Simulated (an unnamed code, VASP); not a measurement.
**BaCaTe2 in VASP and in the unnamed code**

INCAR

```
SYSTEM = BaCaTe2
ALGO = Normal
EDIFF = 1E-6
ENCUT = 520
GGA = PE
ISIF = 2
ISMEAR = 0
LASPH = .True.
LCHARG = .False.
LREAL = .False.
LWAVE = .False.
NBANDS = 24
NELM = 100
PREC = Accurate
SIGMA = 0.01
```

Contents of KPOINTS:

```
k-points
0
Gamma
  6 6 6
  0 0 0
```

POSCAR

```
BaCaTe2
1.0
    2.3536898412      1.3589034634      7.6989181769
   -2.3536898412      1.3589034634      7.6989181769
    0.0000000000     -2.7178069268      7.6989181769
Ca Ba Te
1 1 2
Direct
    1.0000000000      0.0000000000      0.0000000000
    0.5000000000      0.5000000000      0.5000000000
    0.2584182469      0.2584182469      0.2584182469
    0.7415817531      0.7415817531      0.7415817531
```

Input for the unnamed code:

```yaml
crystal:
  lattice:
    - [2.3536898412, 1.3589034634, 7.6989181769]
    - [-2.3536898412, 1.3589034634, 7.6989181769]
    - [0.0, -2.7178069268, 7.6989181769]
  atoms:
    - { symbol: Ca, position: [1.0, 0.0, 0.0] }
    - { symbol: Ba, position: [0.5, 0.5, 0.5] }
    - { symbol: Te, position: [0.2584182469, 0.2584182469, 0.2584182469] }
    - { symbol: Te, position: [0.7415817531, 0.7415817531, 0.7415817531] }
kpoints:
  mp_grid: { grid: [6, 6, 6] }
hamiltonian:
  xc: pbe
scf:
  occupations: { method: fixed }
  n_extra_bands: 5
output:
  forces: true
  stress: true
  eigenvalues: true
```

Alike in both runs: task single point; functional PBE; k mesh 6 × 6 × 6; no spin polarisation.

|  | VASP | unnamed code |
| --- | --- | --- |
| version | VASP 6.6.1 | unnamed code |
| potentials or method | VASP PAW PBE potentials, release 64 (Ca_sv, Ba_sv, Te) | plane waves, PAW |
| plane-wave cutoff (eV) | 520 | 420 |
| occupations | gaussian, width 0.01 eV | fixed |
| valence electrons in the cell | 32 | 52 |

```csv
,VASP,unnamed code,unnamed code less VASP
gap on the k mesh at the Fermi level (eV),1.36,1.42,+0.061
pressure (GPa),1.3,1.1,-0.27
rms of the force components (eV/Å),0.026,0.007,-0.0184
```

Atom by atom the forces differ by 0.018 eV/Å (rms over components). VASP's potentials hold 32 valence electrons a cell and the unnamed code's 52, so a difference there can come from the potentials and not from the codes.

Neither program's run includes spin-orbit coupling.

Run times:

- unnamed code: 10 s of wall time on 2 threads of an Arm Neoverse N1, started by `dft run input.yaml --threads 2 --pin off --max-ram 2764MiB --backend cpu --events-out ev --progress --plain --runs-dir out`.

Each time is that of a single run on a host shared with other jobs, which can slow it. A run may also have computed things that aren't shown. The unnamed code was a development build. These times show the scale of the cost.
